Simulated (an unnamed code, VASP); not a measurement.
**Al in VASP and in the unnamed code**

```
Al
1.0
     0.00000    1.99306    1.99306
     1.99306    0.00000    1.99306
     1.99306    1.99306    0.00000
Al
1
Direct
  0.00000 0.00000 0.00000
```

Alike in both runs: functional r2SCAN; dispersion rVV10; k mesh 18 × 18 × 18; occupations gaussian, width 0.1 eV; no spin polarisation.

The unnamed code relaxed the structure, and its values are those at the end. VASP's run is a single point on that final structure, the one shown.

|  | VASP | unnamed code |
| --- | --- | --- |
| version | VASP 6.6.1 | unnamed code |
| potentials or method | VASP PAW PBE potentials, release 64 (Al) | scalar-relativistic, plane waves, PAW |
| plane-wave cutoff (eV) | 550 | 500 |
| valence electrons in the cell | 3 | 3 |

```csv
,VASP,unnamed code,unnamed code less VASP
gap on the k mesh at the Fermi level (eV),none,none,-
pressure (GPa),-0.2,0.0,+0.19
```

VASP's potentials were made for PBE, not for r2SCAN. A gap of «none» marks a metal or a gap that the smearing closes.

Cost of the runs:

|  | VASP | unnamed code |
| --- | --- | --- |
| wall time | not given | 7.7 s |
| run on | 1 core | 2 threads |
| processor | Intel Xeon 8259CL | AMD EPYC 7R13 (Zen 3) |
| launch command | `mpirun -np 1 vasp_std > vasp.out` | `dft run input.yaml --threads 2 --pin off --max-ram 32768MiB --backend cpu --events-out ev --progress --plain --runs-dir out` |

Each run was timed once on a host shared with other jobs, which can slow it. The unnamed code's time covers its whole relaxation, of 5 steps. The unnamed code was a development build.
